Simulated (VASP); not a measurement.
Set up this calculation in VASP 6.6.1, as the native input.

| Property | Result |
| --- | --- |
| Task | single point |
| Functional | PBE |
| Dispersion | D3(BJ) |
| Potentials or basis | VASP PAW PBE potentials, release 64 (Mo_sv, Te) |
| Cutoff | 400 eV |
| k mesh | 9 × 9 × 1 |
| Occupations | gaussian, width 0.02 eV |
| Spin | no spin polarisation |
| Dipole correction | yes |
| Further INCAR settings | ALGO = Normal; EDIFF = 1e-06; NBANDS = 20; NELMDL = -8 |

The structure of Te2Mo lies in POSCAR:

```
Te2Mo
1.0
    3.5050000000      0.0000000000      0.0000000000
   -1.7525000000      3.0354190403      0.0000000000
    0.0000000000      0.0000000000     32.0000000000
Mo Te
1 2
Direct
    0.0000000000      0.0000000000      0.5000000000
    0.3333333333      0.6666666667      0.5552968750
    0.3333333333      0.6666666667      0.4447031250
```

One way to write it, as run:

INCAR

```
PREC = Accurate
ENCUT = 400
EDIFF = 1E-6
ISMEAR = 0
SIGMA = 0.02
LREAL = False
LASPH = True
NELM = 120
ALGO = Normal
ISIF = 2
LWAVE = False
LCHARG = True
LDIPOL = True
IDIPOL = 3
DIPOL = 0.5 0.5 0.500
GGA = PE
IVDW = 12
LELF = True
LVHAR = True
LVACPOTAV = True
NBANDS = 20
GGA_COMPAT = False
NELMDL = -8
```

KPOINTS

```
Automatic mesh
0
Gamma
  9 9 1
```

Potentials or basis: VASP PAW PBE potentials, release 64 (Mo_sv, Te).

Run with:

```sh
$ cat potpaw_PBE.64/Mo_sv/POTCAR potpaw_PBE.64/Te/POTCAR > POTCAR
$ mpirun -np 1 vasp_std > vasp.out
```

Results of the run:

| Quantity | Value |
| --- | --- |
| Largest force | 0.705 eV/Å |
| Band gap on the k mesh | 1.13 eV, direct |
| Dispersion energy per atom | -0.405 eV |
| Ionisation potential of the upper face | 4.94 eV |

Caveat: spin-orbit coupling is left out, which moves the levels of the heavy elements.

Run time: 51 s on 1 thread of Intel(R) Xeon(R) 6975P-C (Granite Rapids), with other jobs on the host, peak memory 0.35 GiB.
